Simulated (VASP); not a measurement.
# BaTiO3 (Amm2) in VASP: a series of runs

BaTiO3 is run at these levels: PBE; tasks: single point.

Everything below comes from runs of VASP 6.6.1. Logs are shortened: lines on timing, memory, paths and dates and some standing lists are left out, and cuts for length are marked.

## Step 1: The cell of the first run

Symmetry: Amm2, No. 38, orthorhombic system. The conventional cell has a = 4.019 Å, b = 5.684 Å, c = 5.684 Å, α = 90.00°, β = 90.00°, γ = 90.00°. Ba (site symmetry mm2) has 12 O at 2.58 to 3.10 Å and 8 Ti at 3.48 Å within 3.5 Å. Ti (site symmetry mm2) has 6 O at 1.83 to 2.20 Å within 2.4 Å. O (site symmetry mm2) has 2 Ti at 2.03 Å and 1 Ba at 2.58 Å within 2.7 Å. Within 2.4 Å of O (site symmetry m) lie 2 Ti at 1.83 to 2.20 Å.

## Step 2: Single point, PBE (all O atoms moved +0.263 Å, as atom 3 along Cartesian [1 -1 0])

INCAR

```
ALGO     = Normal         # electronic algorithm
EDIFF    = 1E-6           # SCF threshold, eV
ENCUT    = 1340           # plane-wave cutoff, eV
GGA      = PE             # functional
GGA_COMPAT= F            
ISIF     = 2              # what is computed and relaxed
ISMEAR   = 0              # smearing method
LASPH    = T              # aspherical terms in the spheres
LCHARG   = F              # write CHGCAR
LREAL    = F              # projectors in reciprocal space
LWAVE    = F              # write WAVECAR
NBANDS   = 28             # bands
NELM     = 120            # most SCF steps
PREC     = Accurate       # precision mode
SIGMA    = 0.05           # smearing width, eV
```

KPOINTS

```
k-points
0
Gamma
  8 8 8
```

POSCAR

```
BaTiO3
1.0
    4.0192318613      0.0000000000      0.0000000000
    0.0000000000      4.0192318613      0.0000000000
    0.0000000000      0.0000000000      4.0192813205
Ba Ti O
1 1 3
Direct
    0.0000000000      0.0000000000      0.0000000000
    0.5000000000      0.5000000000      0.5000000000
    0.5461818418      0.4538181582      0.0000000000
    0.5461818418     -0.0461818418      0.5000000000
    0.0461818418      0.4538181582      0.5000000000
```

Potentials or basis: VASP PAW PBE potentials, release 64 (Ba_sv, Ti_sv, O_h).

Run with:

```sh
$ cat potpaw_PBE.64/Ba_sv/POTCAR potpaw_PBE.64/Ti_sv/POTCAR potpaw_PBE.64/O_h/POTCAR > POTCAR
$ mpirun -np 1 vasp_std > vasp.out
```

OUTCAR:

```text
EDIFF = 1E-6
   ENCUT = 1340
   GGA = PE
   ISIF = 2
   ISMEAR = 0
   LASPH = T
   LREAL = F
   NELM = 120
   PREC = Accurate

 ion  position               nearest neighbor table
   1  0.000  0.000  0.000-   3 2.58   4 2.72   5 2.72   4 2.72   5 2.72   3 2.85   3 2.85   4 2.98
                             4 2.98   5 2.98   5 2.98   3 3.10   2 3.48   2 3.48   2 3.48   2 3.48
   2  0.500  0.500  0.500-   4 1.83   5 1.83   3 2.03   3 2.03   5 2.20   4 2.20   1 3.48   1 3.48
                             1 3.48   1 3.48   1 3.48   1 3.48   1 3.48   1 3.48
   3  0.546  0.454  0.000-   2 2.03   2 2.03   1 2.58   1 2.85   1 2.85   1 3.10
   4  0.546  0.954  0.500-   2 1.83   2 2.20   1 2.72   1 2.72   1 2.98   1 2.98
   5  0.046  0.454  0.500-   2 1.83   2 2.20   1 2.72   1 2.72   1 2.98   1 2.98

  LATTYP: Found a simple tetragonal cell.
 ALAT       =     4.0192318613
 C/A-ratio  =     1.0000123056

  Lattice vectors:

 A1 = (   4.0192318613,   0.0000000000,   0.0000000000)
 A2 = (   0.0000000000,   4.0192318613,   0.0000000000)
 A3 = (   0.0000000000,   0.0000000000,   4.0192813205)

Analysis of symmetry for initial positions (statically):
=====================================================================
 Subroutine PRICEL returns:
 Original cell was already a primitive cell.

 Routine SETGRP: Setting up the symmetry group for a
 simple tetragonal supercell.

 Subroutine GETGRP returns: Found  4 space group operations
 (whereof  4 operations were pure point group operations)
 out of a pool of 16 trial point group operations.

The static configuration has the point symmetry C_2v.

Analysis of symmetry for dynamics (positions and initial velocities):
=====================================================================
 Subroutine PRICEL returns:
 Original cell was already a primitive cell.

 Routine SETGRP: Setting up the symmetry group for a
 simple tetragonal supercell.

 Subroutine GETGRP returns: Found  4 space group operations
 (whereof  4 operations were pure point group operations)
 out of a pool of 16 trial point group operations.

The dynamic configuration has the point symmetry C_2v.

 Subroutine INISYM returns: Found  4 space group operations
 (whereof  4 operations are pure point group operations),
 and found     1 'primitive' translations

----------------------------------------------------------------------------------------

                                     Primitive cell

  volume of cell :      64.9284
[... 96 lines left out ...]
   LREAL  =      F    real-space projection
   EDIFFG = 0.1E-04   stopping-criterion for IOM
   NSW    =      0    number of steps for IOM
   IBRION =     -1    ionic relax: 0-MD 1-quasi-New 2-CG
   NFREE  =      0    steps in history (QN), initial steepest desc. (CG)
   ISIF   =      2    stress and relaxation
   ISYM   =      2    0-nonsym 1-usesym 2-fastsym
   POTIM  = 0.5000    time-step for ionic-motion
   TEBEG  =    0.0;   TEEND  =   0.0 temperature during run
   PSTRESS=    0.0 pullay stress
   NELECT =      40.0000    total number of electrons
   NUPDOWN=      -1.0000    fix difference up-down
   EMIN   =  10.00;   EMAX   =-10.00  energy-range for DOS
   EFERMI =   0.00;   METHOD = LEGACY
   ISMEAR =     0;   SIGMA  =   0.05  broadening in eV -4-tet -1-fermi 0-gaus
   EFERMI_NEDOS =   21; number of points for ismear=-14 and -15
   IALGO  =     38    algorithm
   IMIX   =      4    mixing-type and parameters
     AMIX     =   0.40;   BMIX     =  1.00
     AMIX_MAG =   1.60;   BMIX_MAG =  1.00
  volume/ion in A,a.u.               =      12.99        87.63
  Fermi-wavevector in a.u.,A,eV,Ry     =   1.392996  2.632381 26.401274  1.940439
  Thomas-Fermi vector in A             =   2.516685
   LORBIT       =      0    0 simple, 1 ext, 2 COOP (PROOUT), +10 PAW based schemes
   GGA     = PE    functional components
   LHFCALC =     F    Hartree Fock is set to
   AEXX    =    0.0000 exact exchange contribution
   IVDW    =     0    specifies the selected vdW correction
   LEPSILON=     F    determine dielectric tensor
   LRPA    =     F    only Hartree local field effects (RPA)
 non-spin polarized calculation
 Gauss-broadening in eV      SIGMA  =   0.05
  energy-cutoff  :     1340.00
  volume of cell :       64.93
 maximum number of plane-waves:      7264
   NGX = 23   NGY = 23   NGZ = 23

 number of electron      40.0000000 magnetization

 Free energy of the ion-electron system (eV)
  ---------------------------------------------------
  ext. energy  EPLUGINS =         0.00000000
  ---------------------------------------------------
  free energy    TOTEN  =       -39.94041179 eV

  energy without entropy =      -39.94041179  energy(sigma->0) =      -39.94041179

 E-fermi :   4.4320     XC(G=0): -11.1674

 val. band max:        4.0339204347   @ k =   0.5000   0.5000   0.5000
 cond. band min:       6.4420280296   @ k =   0.0000   0.0000   0.0000
 fundamental gap:      2.4081075949
 Fermi energy:         4.4320142561

 k-point     1 :       0.0000    0.0000    0.0000
  band No.  band energies     occupation
      1     -52.2728      2.00000
      2     -28.5602      2.00000
      3     -28.5550      2.00000
      4     -28.4782      2.00000
      5     -20.7383      2.00000
      6     -12.8088      2.00000
[... 733 lines left out ...]
     27      10.5859      0.00000
     28      12.4190      0.00000

 [... further k-points ...]

------------------------ aborting loop because EDIFF is reached ----------------------------------------

  FORCE on cell =-STRESS in cart. coord.  units (eV):
  Direction    XX          YY          ZZ          XY          YZ          ZX
  --------------------------------------------------------------------------------------
  -------------------------------------------------------------------------------------
  Total        3.1695778      3.1695778      1.2270667     -0.7458072      0.0000000      0.0000000
  in kB       78.2127343     78.2127343     30.2791886    -18.4035944      0.0000000      0.0000000
  external PRESSURE =      62.2348857 kB  Pullay stress =       0.0000000 kB

 VOLUME and BASIS-vectors are now :
 -----------------------------------------------------------------------------
  energy-cutoff  :     1340.00
  volume of cell :       64.93
      direct lattice vectors                 reciprocal lattice vectors
     4.019231861  0.000000000  0.000000000     0.248803760  0.000000000  0.000000000
     0.000000000  4.019231861  0.000000000     0.000000000  0.248803760  0.000000000
     0.000000000  0.000000000  4.019281321     0.000000000  0.000000000  0.248800698

 POSITION                                       TOTAL-FORCE (eV/Angst)
 -----------------------------------------------------------------------------------
      0.00000      0.00000      0.00000         0.649290     -0.649290      0.000000
      2.00962      2.00962      2.00964         0.275348     -0.275348      0.000000
      2.19523      1.82400      0.00000        -0.487145      0.487145      0.000000
      2.19523      3.83362      2.00964        -0.412315      0.025179      0.000000
      0.18562      1.82400      2.00964        -0.025179      0.412315      0.000000
 -----------------------------------------------------------------------------------
    total drift:                               -0.000014      0.000014     -0.000000

  FREE ENERGIE OF THE ION-ELECTRON SYSTEM (eV)
  ---------------------------------------------------
  free  energy   TOTEN  =       -39.9404117921 eV

  energy  without entropy=      -39.9404117921  energy(sigma->0) =      -39.94041179
```

OSZICAR:

```text
N       E                     dE             d eps       ncg     rms          rms(c)
DAV:   1     0.676875080853E+03    0.67688E+03   -0.35785E+04  5880   0.311E+03
DAV:   2     0.762995716213E+02   -0.60058E+03   -0.57427E+03  6140   0.649E+02
DAV:   3    -0.424785423764E+02   -0.11878E+03   -0.11220E+03  9024   0.214E+02
DAV:   4    -0.502078485508E+02   -0.77293E+01   -0.76999E+01  7756   0.530E+01
DAV:   5    -0.505394194347E+02   -0.33157E+00   -0.33131E+00  9384   0.105E+01    0.242E+01
DAV:   6    -0.400411532546E+02    0.10498E+02   -0.54909E+01  9108   0.688E+01    0.104E+01
DAV:   7    -0.401189971912E+02   -0.77844E-01   -0.12375E+01  8264   0.257E+01    0.751E+00
DAV:   8    -0.399445338334E+02    0.17446E+00   -0.70452E-01  7128   0.743E+00    0.418E+00
DAV:   9    -0.399674508359E+02   -0.22917E-01   -0.45668E-01  8888   0.639E+00    0.166E+00
DAV:  10    -0.399463281458E+02    0.21123E-01   -0.17467E-01  7724   0.412E+00    0.703E-01
DAV:  11    -0.399410902120E+02    0.52379E-02   -0.14231E-02  8584   0.933E-01    0.317E-01
DAV:  12    -0.399404513678E+02    0.63884E-03   -0.45780E-03  8072   0.479E-01    0.657E-02
DAV:  13    -0.399403986571E+02    0.52711E-04   -0.49207E-04  7348   0.229E-01    0.300E-02
DAV:  14    -0.399404207090E+02   -0.22052E-04   -0.16348E-04  8400   0.101E-01    0.300E-02
DAV:  15    -0.399404112555E+02    0.94534E-05   -0.68626E-05  8124   0.823E-02    0.101E-02
DAV:  16    -0.399404117921E+02   -0.53659E-06   -0.82733E-06  6776   0.275E-02
   1 F= -.39940412E+02 E0= -.39940412E+02  d E =-.162389E-31
```

stdout:

```text
POSCAR found type information on POSCAR BaTiO
 POSCAR found :  3 types and       5 ions
 scaLAPACK will be used
 LDA part: xc-table for (Slater+PW92), standard interpolation
 POSCAR, INCAR and KPOINTS ok, starting setup
 FFT: planning ... GRIDC
 FFT: planning ... GRID_SOFT
 FFT: planning ... GRID
 WAVECAR not read
 entering main loop
```

Wall time 6.9 min (1 thread of Intel Xeon 6975P-C (Granite Rapids), shared host); peak memory 0.89 GiB.

What came out:

- Free energy: -39.9404 eV
- Pressure: 6.2 GPa
- Largest force: 0.918 eV/Å
- Band gap on the k mesh: 2.41 eV (least direct gap 2.90 eV)

Forces in eV/Å, atoms in the order of the input:
```
Ba   0.649 -0.649  0.000
Ti   0.275 -0.275  0.000
O   -0.487  0.487  0.000
O   -0.412  0.025  0.000
O   -0.025  0.412  0.000
```

Stress tensor (GPa, compression positive):
```
 7.82 -1.84  0.00
-1.84  7.82  0.00
 0.00  0.00  3.03
```

Caveat: the cell differs from its parent crystal (all O atoms moved +0.263 Å, as atom 3 along Cartesian [1 -1 0]); the cell stands under pressure; spin-orbit coupling is left out, which moves the levels of the heavy elements. A k mesh can miss the band edges.

## Step 3: Single point, PBE (all O atoms moved +0.225 Å, as atom 3 along Cartesian [1 -1 0])

INCAR

```
SYSTEM = BaTiO3
ALGO = Normal
EDIFF = 1E-6
ENCUT = 1340
GGA = PE
GGA_COMPAT = .FALSE.
ISIF = 2
ISMEAR = 0
LASPH = .TRUE.
LCHARG = .FALSE.
LREAL = .FALSE.
LWAVE = .FALSE.
NBANDS = 28
NELM = 120
PREC = Accurate
SIGMA = 0.05
```

KPOINTS

```
k-points
0
G
  8 8 8
  0 0 0
```

POSCAR

```
BaTiO3
1.0
    4.0192318613      0.0000000000      0.0000000000
    0.0000000000      4.0192318613      0.0000000000
    0.0000000000      0.0000000000      4.0192813205
Ba Ti O
1 1 3
Direct
    0.0000000000      0.0000000000      0.0000000000
    0.5000000000      0.5000000000      0.5000000000
    0.5395844358      0.4604155642      0.0000000000
    0.5395844358     -0.0395844358      0.5000000000
    0.0395844358      0.4604155642      0.5000000000
```

Potentials or basis: VASP PAW PBE potentials, release 64 (Ba_sv, Ti_sv, O_h).

Run with:

```sh
$ cat potpaw_PBE.64/Ba_sv/POTCAR potpaw_PBE.64/Ti_sv/POTCAR potpaw_PBE.64/O_h/POTCAR > POTCAR
$ mpirun -np 1 vasp_std > vasp.out
```

It took 5.9 min on 1 thread of Intel Xeon 6975P-C (Granite Rapids), shared host; peak memory 0.89 GiB.

The run converged. Its results:

```
Free energy            : -39.9795 eV
Pressure               : 4.9 GPa
Largest force          : 0.755 eV/Å
Band gap on the k mesh : 2.25 eV (least direct gap 2.68 eV)
```

Forces on the atoms (eV/Å):
```
Ba   0.534 -0.534  0.000
Ti   0.030 -0.030  0.000
O   -0.378  0.378  0.000
O   -0.337 -0.151  0.000
O    0.151  0.337  0.000
```

Stress tensor (GPa, compression positive):
```
 6.09 -1.46  0.00
-1.46  6.09  0.00
 0.00  0.00  2.64
```

Levels at points of the mesh, in eV from the valence-band top:
| k point | band 17 | band 18 | band 19 | band 20 | band 21 | band 22 | band 23 | band 24 |
| --- | --- | --- | --- | --- | --- | --- | --- | --- |
| (0.00, 0.00, 0.00) | -1.15 | -0.54 | -0.52 | -0.43 | 2.25 | 2.45 | 2.68 | 4.28 |
| (0.50, 0.00, 0.00) | -1.94 | -1.65 | -0.94 | -0.76 | 2.46 | 3.73 | 3.79 | 4.32 |
| (0.50, 0.50, 0.00) | -1.57 | -0.81 | -0.77 | -0.17 | 3.76 | 3.80 | 4.04 | 4.96 |
| (0.00, 0.00, 0.50) | -1.71 | -1.38 | -1.22 | -1.08 | 2.78 | 3.45 | 3.75 | 4.45 |
| (0.50, 0.00, 0.50) | -1.63 | -0.96 | -0.92 | -0.10 | 3.62 | 3.80 | 4.07 | 4.83 |
| (0.50, 0.50, 0.50) | -2.26 | -0.15 | -0.07 | 0.00 | 4.15 | 4.27 | 4.35 | 6.47 |

Caveat: the cell differs from its parent crystal (all O atoms moved +0.225 Å, as atom 3 along Cartesian [1 -1 0]); the cell stands under pressure; spin-orbit coupling is left out, which moves the levels of the heavy elements.
